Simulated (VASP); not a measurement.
# Li (R-3m) in VASP: single point with PBE

Aim: the single point of Li with PBE.

Program: VASP 6.6.1. These are calculated values, not measurements. Logs are shortened: lines on timing, memory, paths and dates and some standing lists are left out, and cuts for length are marked.

## (1) The cell of the first run

Symmetry: R-3m, No. 166, trigonal system. The conventional cell has a = 3.060 Å, b = 3.060 Å, c = 22.484 Å, α = 90.00°, β = 90.00°, γ = 120.00°. Li (site symmetry -3m) has 12 Li at 3.06 Å within 4.0 Å. Within 4.0 Å of Li (site symmetry 3m) lie 12 Li at 3.06 Å.

## (2) Single point, PBE

INCAR reads:

```
PREC = Accurate
ENCUT = 520
EDIFF = 1E-7
ISMEAR = 0
SIGMA = 0.1
LREAL = False
LASPH = True
NELM = 100
ALGO = Normal
ISIF = 2
LWAVE = False
LCHARG = False
GGA = PE
NBANDS = 12
```

KPOINTS reads:

```
Automatic mesh
0
Gamma
  15 15 15
```

POSCAR reads:

```
Li
1.0
    1.5297878667      0.8832234366      7.4945511371
   -1.5297878667      0.8832234366      7.4945511371
    0.0000000000     -1.7664468733      7.4945511371
Li
3
Direct
    0.0000000000      0.0000000000      0.0000000000
    0.7777499330      0.7777499330      0.7777499330
    0.2222500670      0.2222500670      0.2222500670
```

Potentials or basis: VASP PAW PBE potentials, release 64 (Li_sv).

The run is started by

```sh
cat potpaw_PBE.64/Li_sv/POTCAR > POTCAR
mpirun -np 1 vasp_std > vasp.out
```

OUTCAR:

```text
PREC = Accurate
   ENCUT = 520
   EDIFF = 1E-7
   ISMEAR = 0
   LREAL = False
   LASPH = True
   NELM = 100
   ISIF = 2
   GGA = PE

 ion  position               nearest neighbor table
   1  0.000  0.000  0.000-
   2  0.778  0.778  0.778-
   3  0.222  0.222  0.222-

  LATTYP: Found a trigonal (rhomboedric) cell.
 ALAT       =     7.6999111230
 COS(alpha) =     0.9210556606

  Lattice vectors:

 A1 = (   1.5297878667,   0.8832234366,   7.4945511371)
 A2 = (  -1.5297878667,   0.8832234366,   7.4945511371)
 A3 = (   0.0000000000,  -1.7664468733,   7.4945511371)

Analysis of symmetry for initial positions (statically):
=====================================================================
 Subroutine PRICEL returns:
 Original cell was already a primitive cell.

 Routine SETGRP: Setting up the symmetry group for a
 trigonal (rhombohedral) supercell.

 Subroutine GETGRP returns: Found 12 space group operations
 (whereof 12 operations were pure point group operations)
 out of a pool of 12 trial point group operations.

The static configuration has the point symmetry D_3d.

Analysis of symmetry for dynamics (positions and initial velocities):
=====================================================================
 Subroutine PRICEL returns:
 Original cell was already a primitive cell.

 Routine SETGRP: Setting up the symmetry group for a
 trigonal (rhombohedral) supercell.

 Subroutine GETGRP returns: Found 12 space group operations
 (whereof 12 operations were pure point group operations)
 out of a pool of 12 trial point group operations.

The dynamic configuration has the point symmetry D_3d.

 Subroutine INISYM returns: Found 12 space group operations
 (whereof 12 operations are pure point group operations),
 and found     1 'primitive' translations

----------------------------------------------------------------------------------------

                                     Primitive cell

  volume of cell :      60.7573

  direct lattice vectors                    reciprocal lattice vectors
     1.529787867  0.883223437  7.494551137     0.326842702  0.188702722  0.044476757
    -1.529787867  0.883223437  7.494551137    -0.326842702  0.188702722  0.044476757
     0.000000000 -1.766446873  7.494551137     0.000000000 -0.377405444  0.044476757

  length of vectors
     7.699911123  7.699911123  7.699911123     0.380017172  0.380017172  0.380017172

  position of ions in fractional coordinates (direct lattice)
[... 92 lines left out ...]
   NELECT =       9.0000    total number of electrons
   NUPDOWN=      -1.0000    fix difference up-down
   EMIN   =  10.00;   EMAX   =-10.00  energy-range for DOS
   EFERMI =   0.00;   METHOD = LEGACY
   ISMEAR =     0;   SIGMA  =   0.10  broadening in eV -4-tet -1-fermi 0-gaus
   EFERMI_NEDOS =   21; number of points for ismear=-14 and -15
   IALGO  =     38    algorithm
   IMIX   =      4    mixing-type and parameters
     AMIX     =   0.40;   BMIX     =  1.00
     AMIX_MAG =   1.60;   BMIX_MAG =  1.00
  volume/ion in A,a.u.               =      20.25       136.67
  Fermi-wavevector in a.u.,A,eV,Ry     =   0.866209  1.636898 10.208701  0.750318
  Thomas-Fermi vector in A             =   1.984565
   LORBIT       =      0    0 simple, 1 ext, 2 COOP (PROOUT), +10 PAW based schemes
   GGA     = PE    functional components
   LHFCALC =     F    Hartree Fock is set to
   AEXX    =    0.0000 exact exchange contribution
   IVDW    =     0    specifies the selected vdW correction
   LEPSILON=     F    determine dielectric tensor
   LRPA    =     F    only Hartree local field effects (RPA)
 non-spin polarized calculation
 Gauss-broadening in eV      SIGMA  =   0.10
  energy-cutoff  :      520.00
  volume of cell :       60.76
 maximum number of plane-waves:      1659
 NGX is ok and might be reduce to    60
   NGX = 29   NGY = 29   NGZ = 29

 number of electron       9.0000010 magnetization

 Free energy of the ion-electron system (eV)
  ---------------------------------------------------
  ext. energy  EPLUGINS =         0.00000000
  ---------------------------------------------------
  free energy    TOTEN  =        -5.71885353 eV

  energy without entropy =       -5.70996056  energy(sigma->0) =       -5.71440704

 E-fermi :   0.6250     XC(G=0):  -7.0463

 val. band max:        0.6241206966   @ k =  -0.4667   0.1333   0.1333
 cond. band min:       0.6277197524   @ k =   0.4667   0.4000   0.4000
 fundamental gap:      0.0035990559
 Fermi energy:         0.6250228370

 k-point     1 :       0.0000    0.0000    0.0000
  band No.  band energies     occupation
      1     -45.8993      2.00000
      2     -45.8863      2.00000
      3     -45.8853      2.00000
      4      -2.9343      2.00000
      5      -0.9752      2.00000
      6      -0.9746      2.00000
      7       6.3176      0.00000
      8       6.3233      0.00000
      9      13.4521      0.00000
     10      13.4521      0.00000
     11      13.5838      0.00000
     12      13.5838      0.00000
[... 331 lines left out ...]
 k-point    24 :       0.2000    0.1333    0.0000
  band No.  band energies     occupation
      1     -45.8946      2.00000
      2     -45.8848      2.00000
      3     -45.8815      2.00000
      4      -2.4141      2.00000
      5      -0.8601      2.00000
      6      -0.0011      2.00000
      7       5.6926      0.00000
      8       7.4886      0.00000
      9      10.2307      0.00000
     10      10.5730      0.00000
     11      10.8747      0.00000
     12      12.1238      0.00000

 [... further k-points ...]

------------------------ aborting loop because EDIFF is reached ----------------------------------------

  FORCE on cell =-STRESS in cart. coord.  units (eV):
  Direction    XX          YY          ZZ          XY          YZ          ZX
  --------------------------------------------------------------------------------------
  -------------------------------------------------------------------------------------
  Total       -0.0325093     -0.0325093     -0.0187430      0.0000000      0.0000000     -0.0000000
  in kB       -0.8572727     -0.8572727     -0.4942537      0.0000000      0.0000000     -0.0000000
  external PRESSURE =      -0.7362664 kB  Pullay stress =       0.0000000 kB

 VOLUME and BASIS-vectors are now :
 -----------------------------------------------------------------------------
  energy-cutoff  :      520.00
  volume of cell :       60.76
      direct lattice vectors                 reciprocal lattice vectors
     1.529787867  0.883223437  7.494551137     0.326842702  0.188702722  0.044476757
    -1.529787867  0.883223437  7.494551137    -0.326842702  0.188702722  0.044476757
     0.000000000 -1.766446873  7.494551137     0.000000000 -0.377405444  0.044476757

 POSITION                                       TOTAL-FORCE (eV/Angst)
 -----------------------------------------------------------------------------------
      0.00000      0.00000      0.00000         0.000000     -0.000000     -0.000000
      0.00000     -0.00000     17.48666         0.000000     -0.000000      0.000236
      0.00000     -0.00000      4.99699         0.000000      0.000000     -0.000236
 -----------------------------------------------------------------------------------
    total drift:                               -0.000000     -0.000000      0.000000

  FREE ENERGIE OF THE ION-ELECTRON SYSTEM (eV)
  ---------------------------------------------------
  free  energy   TOTEN  =        -5.7188535274 eV

  energy  without entropy=       -5.7099605576  energy(sigma->0) =       -5.71440704
```

stdout:

```text
POSCAR found type information on POSCAR Li
 POSCAR found :  1 types and       3 ions
 scaLAPACK will be used
 LDA part: xc-table for (Slater+PW92), standard interpolation
 POSCAR, INCAR and KPOINTS ok, starting setup
 FFT: planning ... GRIDC
 FFT: planning ... GRID_SOFT
 FFT: planning ... GRID
 WAVECAR not read
 entering main loop
```

Run time: 12 min. Hardware: 1 thread of AMD EPYC 9R45 (Zen 5), shared host; peak memory 0.54 GiB.

Results:

| Quantity | Value |
| --- | --- |
| Free energy | -5.7189 eV |
| Band gap on the k mesh | zero (an odd number of electrons rules out a gap without spin polarisation) |

Caveat: the cutoff is under 1.25 times the usual one of these potentials, so pressure, stress and relaxed cells hold a basis-set (Pulay) error.
